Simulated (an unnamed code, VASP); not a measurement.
# Two plane-wave programs on BaN

```
Ba N
1.0
     0.00000    3.64070    3.64070
     3.64070    0.00000    3.64070
     3.64070    3.64070    0.00000
Ba N
2 2
Cartesian
  0.0000 0.0000 0.0000
  1.8203 1.8203 1.8203
  5.4610 5.4610 5.4610
  3.6407 3.6407 3.6407
```

Alike in both runs: task single point; functional PBE; k mesh 4 × 4 × 4; occupations gaussian, width 0.1 eV; collinear spin.

|  | VASP | unnamed code |
| --- | --- | --- |
| version | VASP 6.6.1 | unnamed code |
| potentials or method | VASP PAW PBE potentials, release 64 (Ba_sv, N_h) | scalar-relativistic, plane waves, PAW |
| plane-wave cutoff (eV) | 1330 | 420 |
| valence electrons in the cell | 30 | 30 |

```csv
,VASP,unnamed code,unnamed code less VASP
gap on the k mesh at the Fermi level (eV),none,none,-
pressure (GPa),-4.3,-5.5,-1.27
net moment per atom (μB),0.50,0.50,0.000
size of the moment on the site where the two differ most (μB),0.48,1.06,+0.586
```

Site moments also hang on the region over which each program counts them. A gap of «none» marks a metal or a gap that the smearing closes.

The k mesh is coarse, so the values compare programs but aren't converged. Neither program's run includes spin-orbit coupling.

Run times:

|  | VASP | unnamed code |
| --- | --- | --- |
| wall time | not given | 1.1 s |
| run on | 1 core | 1 thread |
| processor | AMD EPYC 7R13 (Zen 3) | AMD EPYC 9R45 (Zen 5) |
| launch command | `mpirun -np 1 vasp_std > vasp.out` | `dft run input.yaml --threads 1 --pin off --max-ram 2560MiB --backend cpu --events-out ev --progress --plain --runs-dir out` |

Each run was timed once on a shared host, so it is rough. A time includes anything else that the run computed. The unnamed code was a development build.
